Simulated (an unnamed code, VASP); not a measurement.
**TiAl: VASP beside the unnamed code**

```
Ti Al
1.0
     2.77097    0.00000    0.00000
     0.00000    2.77097    0.00000
     0.00000    0.00000    4.09023
Ti Al
1 1
Direct
  0.00000 0.00000 0.00000
  0.50000 0.50000 0.50000
```

Alike in both runs: task single point; functional LDA; k mesh 16 × 16 × 16; occupations gaussian, width 0.15 eV; no spin polarisation.

|  | VASP | unnamed code |
| --- | --- | --- |
| version | VASP 6.6.1 | unnamed code |
| potentials or method | VASP PAW LDA potentials, release 64 (Ti_sv, Al) | scalar-relativistic, plane waves, PAW |
| plane-wave cutoff (eV) | 520 | 520 |
| valence electrons in the cell | 15 | 15 |

The unnamed code gave:

| Property | Result |
| --- | --- |
| gap on the k mesh at the Fermi level (eV) | none |
| pressure (GPa) | -3.2 |
| traceless stress, the component that is largest in VASP (GPa) | -1.20 |

Problem. What did VASP give for the same quantities?

Solution. gap on the k mesh at the Fermi level (eV): none; pressure (GPa): -3.0; traceless stress, the component that is largest in VASP (GPa): -1.17.

The unnamed code warns that its potentials were made for another functional, while VASP's fit it. LDA's correlation is that of Perdew and Zunger in VASP and of Perdew and Wang (1992) in the unnamed code. A gap of «none» marks a metal or a gap that the smearing closes.

Time and hardware:

- unnamed code: 3.2 s of wall time on 1 thread of an AMD EPYC 9R45 (Zen 5), started by `dft run input.yaml --threads 1 --pin off --max-ram 2048MiB --backend cpu --events-out ev --progress --plain --runs-dir out`.

Each run was timed once on a host shared with other jobs, which can slow it. A run may also have computed things that aren't shown. The unnamed code was a development build.
